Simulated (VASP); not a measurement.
# Na (P6_3/mmc) in VASP: further runs

The runs below take Na through single point, with RPBE.

All numbers are computed with VASP 6.6.1; they aren't measurements. Logs are shortened: lines on timing, memory, paths and dates and some standing lists are left out, and cuts for length are marked.

**1. The cell of the first run**

The structure is hexagonal, space group P6_3/mmc (No. 194). Conventional cell: a = 3.874 Å, b = 3.874 Å, c = 6.327 Å, α = 90.00°, β = 90.00°, γ = 120.00°. Na (site symmetry -6m2) has 12 Na at 3.87 Å within 5.1 Å.

This isn't the form of Na at room conditions, which is bcc.

**2. Single point, RPBE (41.13 Å³/atom)**

INCAR reads:

```
PREC = Accurate ; ENCUT = 520
EDIFF = 1E-6 ; ISMEAR = -1
SIGMA = 0.1 ; LREAL = False
LASPH = True ; NELM = 100
ALGO = Normal ; ISIF = 2
LWAVE = False ; LCHARG = False
GGA = RP ; NBANDS = 14
```

KPOINTS reads:

```
regular mesh
0
Gamma
  11 11 6
```

POSCAR reads:

```
Na
1.0
    3.8744238179      0.0000000000      0.0000000000
   -1.9372119089      3.3553494513      0.0000000000
    0.0000000000      0.0000000000      6.3272672787
Na
2
Direct
    0.3333333333      0.6666666667      0.2500000000
    0.6666666667      0.3333333333      0.7500000000
```

Potentials or basis: VASP PAW PBE potentials, release 64 (Na_pv).

Run with:

```
$ cat potpaw_PBE.64/Na_pv/POTCAR > POTCAR
$ mpirun -np 1 vasp_std > vasp.out
```

OUTCAR:

```text
PREC = Accurate
   ENCUT = 520
   EDIFF = 1E-6
   ISMEAR = -1
   LREAL = False
   LASPH = True
   NELM = 100
   ISIF = 2
   GGA = RP

 ion  position               nearest neighbor table
   1  0.333  0.667  0.250-
   2  0.667  0.333  0.750-

  LATTYP: Found a hexagonal cell.
 ALAT       =     3.8744238179
 C/A-ratio  =     1.6330859958

  Lattice vectors:

 A1 = (   3.8744238179,   0.0000000000,   0.0000000000)
 A2 = (  -1.9372119089,   3.3553494513,   0.0000000000)
 A3 = (   0.0000000000,   0.0000000000,   6.3272672787)

Analysis of symmetry for initial positions (statically):
=====================================================================
 Subroutine PRICEL returns:
 Original cell was already a primitive cell.

 Routine SETGRP: Setting up the symmetry group for a
 hexagonal supercell.

 Subroutine GETGRP returns: Found 24 space group operations
 (whereof 12 operations were pure point group operations)
 out of a pool of 24 trial point group operations.

The static configuration has the point symmetry D_3d.
 The point group associated with its full space group is D_6h.

Analysis of symmetry for dynamics (positions and initial velocities):
=====================================================================
 Subroutine PRICEL returns:
 Original cell was already a primitive cell.

 Routine SETGRP: Setting up the symmetry group for a
 hexagonal supercell.

 Subroutine GETGRP returns: Found 24 space group operations
 (whereof 12 operations were pure point group operations)
 out of a pool of 24 trial point group operations.

The dynamic configuration has the point symmetry D_3d.
 The point group associated with its full space group is D_6h.

 Subroutine INISYM returns: Found 24 space group operations
 (whereof 12 operations are pure point group operations),
 and found     1 'primitive' translations

----------------------------------------------------------------------------------------

                                     Primitive cell

  volume of cell :      82.2548

  direct lattice vectors                    reciprocal lattice vectors
     3.874423818  0.000000000  0.000000000     0.258102894  0.149015775  0.000000000
    -1.937211909  3.355349451  0.000000000     0.000000000  0.298031551  0.000000000
     0.000000000  0.000000000  6.327267279     0.000000000  0.000000000  0.158046113

  length of vectors
     3.874423818  3.874423818  6.327267279     0.298031551  0.298031551  0.158046113

  position of ions in fractional coordinates (direct lattice)
     0.333333333  0.666666667  0.250000000
     0.666666667  0.333333333  0.750000000

  ion indices of the primitive-cell ions
   primitive index   ion index
                 1           1
                 2           2

----------------------------------------------------------------------------------------

 KPOINTS: regular mesh

Automatic generation of k-mesh.
 Grid dimensions read from file:
 generate k-points for:   11   11    6

 Generating k-lattice:

  Cartesian coordinates                     Fractional coordinates (reciprocal lattice)
     0.023463899  0.013546889  0.000000000     0.090909091  0.000000000  0.000000000
     0.000000000  0.027093777  0.000000000     0.000000000  0.090909091  0.000000000
     0.000000000  0.000000000  0.026341019     0.000000000  0.000000000  0.166666667

  Length of vectors
     0.027093777  0.027093777  0.026341019

  Shift w.r.t. Gamma in fractional coordinates (k-lattice)
     0.000000000  0.000000000  0.000000000

 Subroutine IBZKPT returns following result:
 ===========================================

 Found     64 irreducible k-points:

 Following reciprocal coordinates:
            Coordinates               Weight
  0.000000  0.000000  0.000000      1.000000
  0.090909  0.000000  0.000000      6.000000
  0.181818  0.000000  0.000000      6.000000
  0.272727  0.000000  0.000000      6.000000
  0.363636  0.000000  0.000000      6.000000
  0.454545  0.000000  0.000000      6.000000
[... 16 lines left out ...]
  0.090909  0.090909  0.166667     12.000000
  0.181818  0.090909  0.166667     24.000000
 [... further k-points ...]
   k-points           NKPTS =     64   k-points in BZ     NKDIM =     64   number of bands    NBANDS=     14
   number of dos      NEDOS =    301   number of ions     NIONS =      2
   total plane-waves  NPLWV =  43200
   dimension x,y,z NGX =    30 NGY =   30 NGZ =   48
   dimension x,y,z NGXF=    60 NGYF=   60 NGZF=   96
   ions per type =               2
   NGX,Y,Z   is equivalent  to a cutoff of  12.87, 12.87, 12.61 a.u.
   NGXF,Y,Z  is equivalent  to a cutoff of  25.75, 25.75, 25.22 a.u.
 SYSTEM =  unknown system
   PREC   = accura    normal or accurate (medium, high low for compatibility)
   ISTART =      0    job   : 0-new  1-cont  2-samecut
   ICHARG =      2    charge: 1-file 2-atom 10-const
   ISPIN  =      1    spin polarized calculation?
   LNONCOLLINEAR =      F non collinear calculations
   LSORBIT =      F    spin-orbit coupling
   LASPH  =      T    aspherical Exc in radial PAW
   ENCUT  =  520.0 eV  38.22 Ry    6.18 a.u.   7.20  7.20 11.76*2*pi/ulx,y,z
   NELM   =    100;   NELMIN=  2; NELMDL= -5     # of ELM steps
   EDIFF  = 0.1E-05   stopping-criterion for ELM
   LREAL  =      F    real-space projection
   EDIFFG = 0.1E-04   stopping-criterion for IOM
   NSW    =      0    number of steps for IOM
   IBRION =     -1    ionic relax: 0-MD 1-quasi-New 2-CG
   NFREE  =      0    steps in history (QN), initial steepest desc. (CG)
   ISIF   =      2    stress and relaxation
   ISYM   =      2    0-nonsym 1-usesym 2-fastsym
   POTIM  = 0.5000    time-step for ionic-motion
   TEBEG  =    0.0;   TEEND  =   0.0 temperature during run
   PSTRESS=    0.0 pullay stress
   NELECT =      14.0000    total number of electrons
   NUPDOWN=      -1.0000    fix difference up-down
   EMIN   =  10.00;   EMAX   =-10.00  energy-range for DOS
   EFERMI =   0.00;   METHOD = LEGACY
   ISMEAR =    -1;   SIGMA  =   0.10  broadening in eV -4-tet -1-fermi 0-gaus
   EFERMI_NEDOS =   21; number of points for ismear=-14 and -15
   IALGO  =     38    algorithm
   IMIX   =      4    mixing-type and parameters
     AMIX     =   0.40;   BMIX     =  1.00
     AMIX_MAG =   1.60;   BMIX_MAG =  1.00
  volume/ion in A,a.u.               =      41.13       277.54
  Fermi-wavevector in a.u.,A,eV,Ry     =   0.907257  1.714468 11.199171  0.823116
  Thomas-Fermi vector in A             =   2.031043
   LORBIT       =      0    0 simple, 1 ext, 2 COOP (PROOUT), +10 PAW based schemes
   GGA     = RP    functional components
   LHFCALC =     F    Hartree Fock is set to
   AEXX    =    0.0000 exact exchange contribution
   IVDW    =     0    specifies the selected vdW correction
   LEPSILON=     F    determine dielectric tensor
   LRPA    =     F    only Hartree local field effects (RPA)
 non-spin polarized calculation
  energy-cutoff  :      520.00
  volume of cell :       82.25
 maximum number of plane-waves:      2234
 NGX is ok and might be reduce to    30

 number of electron      13.9999989 magnetization

 Free energy of the ion-electron system (eV)
  ---------------------------------------------------
  ext. energy  EPLUGINS =         0.00000000
  ---------------------------------------------------
  free energy    TOTEN  =        -2.40329388 eV

  energy without entropy =       -2.36629033  energy(sigma->0) =       -2.38479211

 E-fermi :   0.1645     XC(G=0):  -6.1313

 val. band max:        0.1482209283   @ k =   0.1818   0.0000   0.1667
 cond. band min:       0.1834538134   @ k =   0.2727   0.2727   0.1667
 fundamental gap:      0.0352328852
 Fermi energy:         0.1645088598

 k-point     1 :       0.0000    0.0000    0.0000
  band No.  band energies     occupation
      1     -24.8460      2.00000
      2     -24.8263      2.00000
      3     -24.8263      2.00000
      4     -24.8229      2.00000
      5     -24.8229      2.00000
      6     -24.8225      2.00000
      7      -2.9092      2.00000
      8       0.6779      0.01172
      9       1.0404      0.00031
     10       9.5681      0.00000
     11       9.5681      0.00000
     12       9.8561      0.00000
     13       9.8561      0.00000
     14      10.0326      0.00000

 k-point     2 :       0.0909    0.0000    0.0000
  band No.  band energies     occupation
      1     -24.8454      2.00000
      2     -24.8277      2.00000
      3     -24.8268      2.00000
      4     -24.8244      2.00000
      5     -24.8232      2.00000
      6     -24.8227      2.00000
      7      -2.7955      2.00000
      8       0.7805      0.00422
      9       1.1515      0.00010
     10       7.7989      0.00000
     11       8.7549      0.00000
     12       9.1424      0.00000
     13      10.7991      0.00000
     14      10.8158      0.00000

 k-point     3 :       0.1818    0.0000    0.0000
  band No.  band energies     occupation
      1     -24.8437      2.00000
      2     -24.8315      2.00000
      3     -24.8282      2.00000
      4     -24.8279      2.00000
      5     -24.8239      2.00000
      6     -24.8235      2.00000
      7      -2.4559      2.00000
      8       1.0886      0.00019
      9       1.4796      0.00000
     10       5.8806      0.00000
     11       7.9958      0.00000
     12       8.1498      0.00000
     13       9.0880      0.00000
     14      10.0793      0.00000
[... 324 lines left out ...]
 k-point    23 :       0.0909    0.0909    0.1667
  band No.  band energies     occupation
      1     -24.8430      2.00000
      2     -24.8296      2.00000
      3     -24.8285      2.00000
      4     -24.8269      2.00000
      5     -24.8241      2.00000
      6     -24.8239      2.00000
      7      -2.4621      2.00000
      8       0.0406      1.55087
      9       2.4997      0.00000
     10       6.8279      0.00000
     11       7.1694      0.00000
     12       9.0508      0.00000
     13       9.2277      0.00000
     14       9.7268      0.00000

 k-point    24 :       0.1818    0.0909    0.1667
  band No.  band energies     occupation
      1     -24.8415      2.00000
      2     -24.8334      2.00000
      3     -24.8324      2.00000
      4     -24.8286      2.00000
      5     -24.8253      2.00000
      6     -24.8246      2.00000
      7      -2.0124      2.00000
      8       0.4697      0.09031
      9       2.8993      0.00000
     10       5.1449      0.00000
     11       6.2713      0.00000
     12       7.5157      0.00000
     13       8.5586      0.00000
     14       9.4769      0.00000

 [... further k-points ...]

------------------------ aborting loop because EDIFF is reached ----------------------------------------

  FORCE on cell =-STRESS in cart. coord.  units (eV):
  Direction    XX          YY          ZZ          XY          YZ          ZX
  --------------------------------------------------------------------------------------
  -------------------------------------------------------------------------------------
  Total       -0.1468425     -0.1468425     -0.0901466     -0.0000000      0.0000000      0.0000000
  in kB       -2.8602315     -2.8602315     -1.7558959     -0.0000000      0.0000000      0.0000000
  external PRESSURE =      -2.4921196 kB  Pullay stress =       0.0000000 kB

 VOLUME and BASIS-vectors are now :
 -----------------------------------------------------------------------------
  energy-cutoff  :      520.00
  volume of cell :       82.25
      direct lattice vectors                 reciprocal lattice vectors
     3.874423818  0.000000000  0.000000000     0.258102894  0.149015775  0.000000000
    -1.937211909  3.355349451  0.000000000     0.000000000  0.298031551  0.000000000
     0.000000000  0.000000000  6.327267279     0.000000000  0.000000000  0.158046113

 POSITION                                       TOTAL-FORCE (eV/Angst)
 -----------------------------------------------------------------------------------
     -0.00000      2.23690      1.58182         0.000000     -0.000000      0.000000
      1.93721      1.11845      4.74545        -0.000000      0.000000      0.000000
 -----------------------------------------------------------------------------------
    total drift:                               -0.000000      0.000000     -0.000000

  FREE ENERGIE OF THE ION-ELECTRON SYSTEM (eV)
  ---------------------------------------------------
  free  energy   TOTEN  =        -2.4032938786 eV

  energy  without entropy=       -2.3662903314  energy(sigma->0) =       -2.38479211
```

It took 51 s on 1 thread of Oxide Virtual Turin-like, shared host; peak memory 0.18 GiB.

What came out:

```
Free energy            : -2.4033 eV
Pressure               : -0.2 GPa
Band gap on the k mesh : zero (bands 7 and 8 overlap by 3.78 eV)
```

Caveat: the PAW data sets were made with another functional, which shifts forces and pressure a little.

**3. Single point, RPBE (42.71 Å³/atom)**

This run uses another cell than the first one, of 42.71 Å³/atom.

INCAR reads:

```
ALGO     = Normal         # electronic algorithm
EDIFF    = 1E-7           # SCF threshold, eV
ENCUT    = 520            # plane-wave cutoff, eV
GGA      = RP             # functional
ISIF     = 2              # what is computed and relaxed
ISMEAR   = -1             # smearing method
LASPH    = T              # aspherical terms in the spheres
LCHARG   = T              # write CHGCAR
LELF     = T              # ELF
LREAL    = F              # projectors in reciprocal space
LVHAR    = T            
LWAVE    = F              # write WAVECAR
NBANDS   = 14             # bands
NELM     = 80             # most SCF steps
PREC     = Accurate       # precision mode
SIGMA    = 0.1            # smearing width, eV
```

KPOINTS reads:

```
k-points
0
Gamma
  11 11 6
```

POSCAR reads:

```
Na
1.0
    3.9234723642      0.0000000000      0.0000000000
   -1.9617361821      3.3978267385      0.0000000000
    0.0000000000      0.0000000000      6.4073677729
Na
2
Direct
    0.3333333333      0.6666666667      0.2500000000
    0.6666666667      0.3333333333      0.7500000000
```

Potentials or basis: VASP PAW PBE potentials, release 64 (Na_pv).

Run with:

```
$ cat potpaw_PBE.64/Na_pv/POTCAR > POTCAR
$ mpirun -np 1 vasp_std > vasp.out
```

Wall time 44 s (1 thread of Oxide Virtual Turin-like, shared host); peak memory 0.18 GiB.

It converged, with:

| Property | Result |
| --- | --- |
| Free energy | -2.3967 eV |
| Pressure | -0.5 GPa |
| Band gap on the k mesh | zero (bands 7 and 8 overlap by 3.70 eV) |

Stress tensor (GPa, compression positive):
```
-0.49  0.00  0.00
 0.00 -0.49  0.00
 0.00  0.00 -0.39
```

Levels at points of the mesh, in eV from the Fermi level:
```csv
k point,band 5,band 6,band 7,band 8,band 9,band 10
"(0.00, 0.00, 0.00)",-25.02,-25.02,-3.00,0.51,0.84,9.20
"(0.00, 0.00, 0.50)",-25.02,-25.02,-2.06,-2.06,5.06,5.06
```

Caveat: the PAW data sets were made with another functional, which shifts forces and pressure a little.

(Continued in part 2 of 2.)

The gap in the log of VASP goes by the Fermi energy; the results here count the filled bands.